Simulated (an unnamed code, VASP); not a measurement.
InReS4: VASP beside the unnamed code

```xyz
6
Lattice="4.2146 0.0000 0.0000 0.0000 4.2146 0.0000 0.0000 0.0000 6.3158" Properties=species:S:1:pos:R:3 pbc="T T T"
In    0.0000    0.0000    0.0000
Re    2.1073    2.1073    3.1579
S     2.1073    0.0000    4.5220
S     0.0000    2.1073    1.7938
S     2.1073    0.0000    1.7938
S     0.0000    2.1073    4.5220
```

Change from the starting cell: species swapped into the NbVH4 type (P4/mmm, No. 123).

Alike in both runs: task relaxation of cell and atoms; functional PBE; k mesh 10 × 10 × 6; occupations gaussian, width 0.1 eV; no spin polarisation.

|  | VASP | unnamed code |
| --- | --- | --- |
| version | VASP 6.6.1 | unnamed code |
| potentials or method | VASP PAW PBE potentials, release 64 (In_d, Re, S) | scalar-relativistic, plane waves, PAW |
| plane-wave cutoff (eV) | 600 | 420 |
| valence electrons in the cell | 44 | 52 |

|  | VASP | unnamed code | unnamed code less VASP |
| --- | --- | --- | --- |
| gap on the k mesh at the Fermi level, each at its own relaxed structure (eV) | none | none | - |
| relaxed volume (Å³/atom) | 18.69 | 18.69 | -0.002 |
| relaxed length of the cell vector where the two differ most in proportion (Å) | 6.323 | 6.329 | +0.0053 |

A gap of «none» marks a metal or a gap that the smearing closes. VASP's potentials hold 44 valence electrons a cell and the unnamed code's 52, so a difference there can come from the potentials and not from the codes.

Spin-orbit coupling is off throughout.

How long it took:

|  | VASP | unnamed code |
| --- | --- | --- |
| wall time | not given | 83 s |
| run on | 1 core | 1 thread |
| processor | Intel Xeon Platinum 8259CL (Skylake/Cascade Lake) | Arm Neoverse V1 |
| launch command | `mpirun -np 1 vasp_std > vasp.out` | `dft run input.yaml --threads 1 --pin off --max-ram 2560MiB --backend cpu --events-out ev --progress --plain --runs-dir out` |

Each run was timed once on a host shared with other jobs, which can slow it. The unnamed code's time covers its whole relaxation, of 4 steps. The unnamed code was a development build. These times show the scale of the cost.
